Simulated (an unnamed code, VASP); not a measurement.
**BaTiO3 in VASP and in the unnamed code**

```
Ba Ti O
1.0
     2.79430    1.61329    2.28610
    -2.79430    1.61329    2.28610
     0.00000   -3.22659    2.28610
Ba Ti O
1 1 3
Direct
  0.99845 0.99845 0.99845
  0.50619 0.50619 0.50619
  0.49073 0.98499 0.49073
  0.49073 0.49073 0.98499
  0.98499 0.49073 0.49073
```

Change from the starting cell: equal strain along all axes, cell held, atoms relaxed: -1.5 %.

Alike in both runs: task relaxation of the atoms; functional r2SCAN; k mesh 6 × 6 × 6; occupations gaussian, width 0.02 eV; no spin polarisation; Hubbard terms Ti d U = 4.0 eV.

```csv
,VASP,unnamed code
version,VASP 6.6.1,unnamed code
potentials or method,"VASP PAW PBE potentials, release 64 (Ba_sv, Ti_sv, O)","scalar-relativistic, plane waves, PAW"
plane-wave cutoff (eV),580,500
valence electrons in the cell,40,40
```

|  | VASP | unnamed code | unnamed code less VASP |
| --- | --- | --- | --- |
| gap on the k mesh at the Fermi level, each at its own relaxed structure (eV) | 2.76 | 2.77 | +0.011 |

VASP's potentials were made for PBE, not for r2SCAN. The programs project onto different local orbitals, so the same U acts differently, and such runs can settle in different states. The unnamed code's warnings: stress scf threshold loose.

Neither program's run includes spin-orbit coupling.

Run times:

|  | VASP | unnamed code |
| --- | --- | --- |
| wall time | not given | 77 s |
| run on | 4 cores (one MPI rank each) | 1 thread |
| processor | Intel Xeon Platinum 8259CL (Skylake/Cascade Lake) | Arm Neoverse V2 |
| launch command | `mpirun -np 4 vasp_std > vasp.out` | `dft run input.yaml --threads 1 --pin off --max-ram 2560MiB --backend cpu --events-out ev --progress --plain --runs-dir out` |

Each run was timed once on a shared host, so it is rough. The unnamed code's time covers its whole relaxation, of 5 steps. The unnamed code was a development build. These times show the scale of the cost.
